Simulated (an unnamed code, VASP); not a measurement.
## Zr2TeSe: VASP beside the unnamed code

```
Zr Te Se
1.0
     3.63047    0.00000    0.00000
    -1.81523    3.14408    0.00000
     0.00000    0.00000    7.71238
Zr Te Se
2 1 1
Cartesian
  1.8152 1.0480 1.8073
  1.8152 1.0480 5.9051
  0.0000 0.0000 3.8562
  0.0000 2.0961 0.0000
```

Change from the starting cell: relaxed end of: species swapped into the Co2SbAs type (P-6m2, No. 187).

Alike in both runs: task single point; functional PBE; k mesh 6 × 6 × 2; occupations gaussian, width 0.1 eV; no spin polarisation.

|  | VASP | unnamed code |
| --- | --- | --- |
| version | VASP 6.6.1 | unnamed code |
| potentials or method | VASP PAW PBE potentials, release 64 (Zr_sv, Te, Se) | scalar-relativistic, plane waves, PAW |
| plane-wave cutoff (eV) | 520 | 420 |
| valence electrons in the cell | 36 | 56 |

The unnamed code gave:

| Quantity | Value |
| --- | --- |
| gap on the k mesh at the Fermi level (eV) | none |
| pressure (GPa) | 0.1 |
| rms of the force components (eV/Å) | 0.014 |

Q: Which values does VASP return?

A: gap on the k mesh at the Fermi level (eV): none; pressure (GPa): 0.2; rms of the force components (eV/Å): 0.011.

Atom by atom the forces differ by 0.003 eV/Å (rms over components). A gap of «none» marks a metal or a gap that the smearing closes. VASP's potentials hold 36 valence electrons a cell and the unnamed code's 56, so a difference there can come from the potentials and not from the codes.

The k mesh is coarse, so the values compare programs but aren't converged. Neither program's run includes spin-orbit coupling.

Cost of the runs:

- unnamed code: 1.5 s of wall time on 1 thread of an AMD EPYC 9R45 (Zen 5), started by `dft run input.yaml --threads 1 --pin off --max-ram 3072MiB --backend cpu --events-out ev --progress --plain --runs-dir out`.

Each run was timed once on a host shared with other jobs, which can slow it. A run may also have computed things that aren't shown. The unnamed code was a development build. These times show the scale of the cost.
